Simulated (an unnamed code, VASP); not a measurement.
**Fe in VASP and in the unnamed code**

```
Fe
1.0
     2.45202    0.00000    0.00000
    -0.81734    2.31179    0.00000
     0.00000    0.00000   26.01030
Fe
6
Direct
  0.25000 0.25000 0.30757
  0.75000 0.75000 0.38454
  0.25000 0.25000 0.46151
  0.75000 0.75000 0.53849
  0.25000 0.25000 0.61546
  0.75000 0.75000 0.69243
```

Alike in both runs: task single point; functional PBE; k mesh 17 × 17 × 1; occupations fermi-dirac, width 0.1 eV; collinear spin.

|  | VASP | unnamed code |
| --- | --- | --- |
| version | VASP 6.6.1 | unnamed code |
| potentials or method | VASP PAW PBE potentials, release 64 (Fe), cutoff 520 eV | all-electron LAPW, scalar-relativistic |

```csv
,VASP,unnamed code,unnamed code less VASP
rms of the force components (eV/Å),0.049,0.048,-0.0016
net moment per atom (μB),2.34,2.32,-0.024
size of the moment on the site where the two differ most (μB),2.26,2.29,+0.030
```

Site moments also hang on the region over which each program counts them. Atom by atom the forces differ by 0.005 eV/Å (rms over components). The unnamed code ran all-electron here, and VASP with PAW potentials.

Time and hardware:

- unnamed code: 6.0 min of wall time on 3 threads of an Intel Xeon 6975P-C (Granite Rapids), started by `dft run input.yaml --threads 3 --pin off --max-ram 9216MiB --backend cpu --events-out ev --progress --plain --runs-dir out`.

Each run was timed once on a shared host, so it is rough. A run may also have computed things that aren't shown. The unnamed code was a development build. These times show the scale of the cost.
